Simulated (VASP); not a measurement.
# AlNi in VASP: further runs

The runs below take AlNi through single point, relaxation of the atoms, with PBE.

All numbers are computed with VASP 6.6.1; they aren't measurements. Logs are shortened: lines on timing, memory, paths and dates and some standing lists are left out, and cuts for length are marked.

### 1 The cell of the first run

The cell holds a slab with vacuum, 8 atoms: a = 2.894 Å, b = 4.092 Å, c = 19.289 Å, α = 90.00°, β = 90.00°, γ = 90.00°.

### 2 Single point, PBE

INCAR reads:

```
SYSTEM = AlNi
ALGO = Normal
DIPOL = 0.5 0.5 0.500
EDIFF = 1E-7
ENCUT = 520
GGA = PE
IDIPOL = 3
ISIF = 2
ISMEAR = -1
LASPH = .TRUE.
LCHARG = .FALSE.
LDIPOL = .TRUE.
LREAL = .FALSE.
LWAVE = .FALSE.
NBANDS = 36
NELM = 80
PREC = Accurate
SIGMA = 0.1
```

KPOINTS reads:

```
k-points
0
G
  13 9 1
  0 0 0
```

POSCAR reads:

```
AlNi
1.0
    2.8935740661      0.0000000000      0.0000000000
    0.0000000000      4.0921316880      0.0000000000
    0.0000000000      0.0000000000     19.2892000000
Ni Al
4 4
Direct
    0.7500000000      0.0000000000      0.3457396759
    0.7500000000      0.5000000000      0.4487514985
    0.7500000000      0.0000000000      0.5512473384
    0.7500000000      0.5000000000      0.6542609069
    0.2500000000      0.5000000000      0.3369765263
    0.2500000000      0.0000000000      0.4460916077
    0.2500000000      0.5000000000      0.5539076422
    0.2500000000      0.0000000000      0.6630234737
```

Potentials or basis: VASP PAW PBE potentials, release 64 (Ni, Al).

Started as:

```sh
cat potpaw_PBE.64/Ni/POTCAR potpaw_PBE.64/Al/POTCAR > POTCAR
mpirun -np 1 vasp_std > vasp.out
```

OUTCAR:

```text
SYSTEM = AlNi
   EDIFF = 1E-7
   ENCUT = 520
   GGA = PE
   ISIF = 2
   ISMEAR = -1
   LASPH = .TRUE.
   LREAL = .FALSE.
   NELM = 80
   PREC = Accurate

 ion  position               nearest neighbor table
   1  0.750  0.000  0.346-   6 2.42   6 2.42   5 2.51   5 2.51   5 2.51   5 2.51   2 2.85   2 2.85

   2  0.750  0.500  0.449-   7 2.49   7 2.49   6 2.51   6 2.51   6 2.51   6 2.51   5 2.60   5 2.60
                             3 2.85   3 2.85   1 2.85   1 2.85
   3  0.750  0.000  0.551-   6 2.49   6 2.49   7 2.51   7 2.51   7 2.51   7 2.51   8 2.60   8 2.60
                             2 2.85   2 2.85   4 2.85   4 2.85
   4  0.750  0.500  0.654-   7 2.42   7 2.42   8 2.51   8 2.51   8 2.51   8 2.51   3 2.85   3 2.85

   5  0.250  0.500  0.337-   1 2.51   1 2.51   1 2.51   1 2.51   2 2.60   2 2.60   6 2.94   6 2.94

   6  0.250  0.000  0.446-   1 2.42   1 2.42   3 2.49   3 2.49   2 2.51   2 2.51   2 2.51   2 2.51
                             7 2.92   7 2.92   5 2.94   5 2.94
   7  0.250  0.500  0.554-   4 2.42   4 2.42   2 2.49   2 2.49   3 2.51   3 2.51   3 2.51   3 2.51
                             6 2.92   6 2.92   8 2.94   8 2.94
   8  0.250  0.000  0.663-   4 2.51   4 2.51   4 2.51   4 2.51   3 2.60   3 2.60   7 2.94   7 2.94

  LATTYP: Found a simple orthorhombic cell.
 ALAT       =     2.8935740661
 B/A-ratio  =     1.4142135624
 C/A-ratio  =     6.6662195470

  Lattice vectors:

 A1 = (   2.8935740661,   0.0000000000,   0.0000000000)
 A2 = (   0.0000000000,   4.0921316880,   0.0000000000)
 A3 = (   0.0000000000,   0.0000000000,  19.2892000000)

Analysis of symmetry for initial positions (statically):
=====================================================================
 Subroutine PRICEL returns:
 Original cell was already a primitive cell.

 Routine SETGRP: Setting up the symmetry group for a
 simple orthorhombic supercell.

 Subroutine GETGRP returns: Found  8 space group operations
 (whereof  2 operations were pure point group operations)
 out of a pool of  8 trial point group operations.

The static configuration has the point symmetry C_1h.
 The point group associated with its full space group is D_2h.

Analysis of symmetry for dynamics (positions and initial velocities):
=====================================================================
 Subroutine PRICEL returns:
 Original cell was already a primitive cell.

 Routine SETGRP: Setting up the symmetry group for a
 simple orthorhombic supercell.

 Subroutine GETGRP returns: Found  8 space group operations
 (whereof  2 operations were pure point group operations)
 out of a pool of  8 trial point group operations.

The dynamic configuration has the point symmetry C_1h.
 The point group associated with its full space group is D_2h.

 Subroutine INISYM returns: Found  8 space group operations
 (whereof  2 operations are pure point group operations),
 and found     1 'primitive' translations

----------------------------------------------------------------------------------------

                                     Primitive cell

  volume of cell :     228.4012

  direct lattice vectors                    reciprocal lattice vectors
     2.893574066  0.000000000  0.000000000     0.345593366  0.000000000  0.000000000
     0.000000000  4.092131688  0.000000000     0.000000000  0.244371412  0.000000000
     0.000000000  0.000000000 19.289200000     0.000000000  0.000000000  0.051842482

  length of vectors
     2.893574066  4.092131688 19.289200000     0.345593366  0.244371412  0.051842482

  position of ions in fractional coordinates (direct lattice)
     0.750000000  0.000000000  0.345739676
     0.750000000  0.500000000  0.448751499
     0.750000000  0.000000000  0.551247338
     0.750000000  0.500000000  0.654260907
     0.250000000  0.500000000  0.336976526
     0.250000000  0.000000000  0.446091608
     0.250000000  0.500000000  0.553907642
     0.250000000  0.000000000  0.663023474

  ion indices of the primitive-cell ions
   primitive index   ion index
                 1           1
                 2           2
                 3           3
                 4           4
                 5           5
                 6           6
                 7           7
                 8           8

----------------------------------------------------------------------------------------

 KPOINTS: k-points

Automatic generation of k-mesh.
 Grid dimensions read from file:
 generate k-points for:   13    9    1

 Generating k-lattice:

  Cartesian coordinates                     Fractional coordinates (reciprocal lattice)
     0.026584105  0.000000000  0.000000000     0.076923077  0.000000000  0.000000000
     0.000000000  0.027152379  0.000000000     0.000000000  0.111111111  0.000000000
     0.000000000  0.000000000  0.051842482     0.000000000  0.000000000  1.000000000

  Length of vectors
     0.026584105  0.027152379  0.051842482

  Shift w.r.t. Gamma in fractional coordinates (k-lattice)
     0.000000000  0.000000000  0.000000000

 Subroutine IBZKPT returns following result:
 ===========================================

 Found     35 irreducible k-points:

 Following reciprocal coordinates:
            Coordinates               Weight
  0.000000  0.000000  0.000000      1.000000
  0.076923  0.000000  0.000000      2.000000
  0.153846  0.000000  0.000000      2.000000
  0.230769  0.000000  0.000000      2.000000
  0.307692  0.000000  0.000000      2.000000
  0.384615  0.000000  0.000000      2.000000
[... 16 lines left out ...]
  0.076923  0.333333  0.000000      4.000000
  0.153846  0.333333  0.000000      4.000000
 [... further k-points ...]
   k-points           NKPTS =     35   k-points in BZ     NKDIM =     35   number of bands    NBANDS=     36
   number of dos      NEDOS =    301   number of ions     NIONS =      8
   total plane-waves  NPLWV = 103680
   dimension x,y,z NGX =    24 NGY =   30 NGZ =  144
   dimension x,y,z NGXF=    48 NGYF=   60 NGZF=  288
   ions per type =               4   4
   NGX,Y,Z   is equivalent  to a cutoff of  13.79, 12.19, 12.41 a.u.
   NGXF,Y,Z  is equivalent  to a cutoff of  27.58, 24.38, 24.82 a.u.
 SYSTEM =  AlNi
   PREC   = accura    normal or accurate (medium, high low for compatibility)
   ISTART =      0    job   : 0-new  1-cont  2-samecut
   ICHARG =      2    charge: 1-file 2-atom 10-const
   ISPIN  =      1    spin polarized calculation?
   LNONCOLLINEAR =      F non collinear calculations
   LSORBIT =      F    spin-orbit coupling
   LASPH  =      T    aspherical Exc in radial PAW
   ENCUT  =  520.0 eV  38.22 Ry    6.18 a.u.   5.38  7.61 35.87*2*pi/ulx,y,z
   NELM   =     80;   NELMIN=  2; NELMDL= -5     # of ELM steps
   EDIFF  = 0.1E-06   stopping-criterion for ELM
   LREAL  =      F    real-space projection
   EDIFFG = 0.1E-05   stopping-criterion for IOM
   NSW    =      0    number of steps for IOM
   IBRION =     -1    ionic relax: 0-MD 1-quasi-New 2-CG
   NFREE  =      0    steps in history (QN), initial steepest desc. (CG)
   ISIF   =      2    stress and relaxation
   ISYM   =      2    0-nonsym 1-usesym 2-fastsym
   POTIM  = 0.5000    time-step for ionic-motion
   TEBEG  =    0.0;   TEEND  =   0.0 temperature during run
   PSTRESS=    0.0 pullay stress
   NELECT =      52.0000    total number of electrons
   NUPDOWN=      -1.0000    fix difference up-down
   EMIN   =  10.00;   EMAX   =-10.00  energy-range for DOS
   EFERMI =   0.00;   METHOD = LEGACY
   ISMEAR =    -1;   SIGMA  =   0.10  broadening in eV -4-tet -1-fermi 0-gaus
   EFERMI_NEDOS =   21; number of points for ismear=-14 and -15
   IALGO  =     38    algorithm
   IMIX   =      4    mixing-type and parameters
     AMIX     =   0.40;   BMIX     =  1.00
     AMIX_MAG =   1.60;   BMIX_MAG =  1.00
  volume/ion in A,a.u.               =      28.55       192.67
  Fermi-wavevector in a.u.,A,eV,Ry     =   0.999639  1.889044 13.596001  0.999278
  Thomas-Fermi vector in A             =   2.131942
   LORBIT       =      0    0 simple, 1 ext, 2 COOP (PROOUT), +10 PAW based schemes
   GGA     = PE    functional components
   LHFCALC =     F    Hartree Fock is set to
   AEXX    =    0.0000 exact exchange contribution
   IVDW    =     0    specifies the selected vdW correction
   LEPSILON=     F    determine dielectric tensor
   LRPA    =     F    only Hartree local field effects (RPA)
 non-spin polarized calculation
  energy-cutoff  :      520.00
  volume of cell :      228.40
 maximum number of plane-waves:      6207
 NGX is ok and might be reduce to    24

 number of electron      52.0000044 magnetization

 dipolmoment           0.000000      0.000000      0.000238 electrons x Angstroem

 Free energy of the ion-electron system (eV)
  ---------------------------------------------------
  ext. energy  EPLUGINS =         0.00000000
  ---------------------------------------------------
  free energy    TOTEN  =       -39.89950756 eV

  energy without entropy =      -39.76222785  energy(sigma->0) =      -39.83086770

 E-fermi :   1.5079     XC(G=0):  -6.1257

 val. band max:        1.4957870925   @ k =   0.0000   0.4444   0.0000
 cond. band min:       1.5263203221   @ k =   0.3846   0.2222   0.0000
 fundamental gap:      0.0305332296
 Fermi energy:         1.5078620793

 k-point     1 :       0.0000    0.0000    0.0000
  band No.  band energies     occupation
      1      -8.9916      2.00000
      2      -7.5853      2.00000
      3      -5.6745      2.00000
      4      -3.9635      2.00000
      5      -1.9808      2.00000
      6      -1.7843      2.00000
[... 28 lines left out ...]
     35       6.8012      0.00000
     36       7.0190      0.00000
[... 866 lines left out ...]
      6      -2.5856      2.00000
[... 28 lines left out ...]
     35       7.7541      0.00000
     36       8.0128      0.00000

 [... further k-points ...]

------------------------ aborting loop because EDIFF is reached ----------------------------------------

 vacuum level on the upper side and lower side of the slab       (xc-potential included)        -0.151        -0.154

  FORCE on cell =-STRESS in cart. coord.  units (eV):
  Direction    XX          YY          ZZ          XY          YZ          ZX
  --------------------------------------------------------------------------------------
  -------------------------------------------------------------------------------------
  Total       -4.5133463     -4.3372673     -0.0399343     -0.0000000      0.0000000      0.0000000
  in kB      -31.6599936    -30.4248432     -0.2801291     -0.0000000      0.0000000      0.0000000
  external PRESSURE =     -20.7883220 kB  Pullay stress =       0.0000000 kB

 VOLUME and BASIS-vectors are now :
 -----------------------------------------------------------------------------
  energy-cutoff  :      520.00
  volume of cell :      228.40
      direct lattice vectors                 reciprocal lattice vectors
     2.893574066  0.000000000  0.000000000     0.345593366  0.000000000  0.000000000
     0.000000000  4.092131688  0.000000000     0.000000000  0.244371412  0.000000000
     0.000000000  0.000000000 19.289200000     0.000000000  0.000000000  0.051842482

 POSITION                                       TOTAL-FORCE (eV/Angst)
 -----------------------------------------------------------------------------------
      2.17018      0.00000      6.66904         0.000000     -0.000000     -0.013291
      2.17018      2.04607      8.65606         0.000000      0.000000      0.001287
      2.17018      0.00000     10.63312         0.000000     -0.000000     -0.001287
      2.17018      2.04607     12.62017         0.000000      0.000000      0.013291
      0.72339      2.04607      6.50001        -0.000000      0.000000      0.014580
      0.72339      0.00000      8.60475         0.000000      0.000000      0.008533
      0.72339      2.04607     10.68444         0.000000      0.000000     -0.008533
      0.72339      0.00000     12.78919         0.000000      0.000000     -0.014580
 -----------------------------------------------------------------------------------
    total drift:                                0.000000      0.000000      0.022764

  FREE ENERGIE OF THE ION-ELECTRON SYSTEM (eV)
  ---------------------------------------------------
  free  energy   TOTEN  =       -39.8995075576 eV

  energy  without entropy=      -39.7622278481  energy(sigma->0) =      -39.83086770

 vacuum level on the upper side and lower side of the slab         6.084         6.080
```

Run time: 4.6 min. Hardware: 1 thread of Intel Xeon Platinum 8488C (Sapphire Rapids), shared host; peak memory 0.45 GiB.

What came out:

```yaml
Free_energy: -39.8995 eV
Largest_force: 0.015 eV/Å
Band_gap_on_the_k_mesh: zero (bands 26 and 27 overlap by 1.22 eV)
```

Forces in eV/Å, atoms in the order of the input:
```
Ni   0.000  0.000 -0.013
Ni   0.000  0.000  0.001
Ni   0.000  0.000 -0.001
Ni   0.000  0.000  0.013
Al   0.000  0.000  0.015
Al   0.000  0.000  0.009
Al   0.000  0.000 -0.009
Al   0.000  0.000 -0.015
```

Spin polarisation is off, so any magnetic state and its effect on volume and gap are missing.

(Continued in part 2 of 2.)

The gap in the log of VASP goes by the Fermi energy; the results here count the filled bands.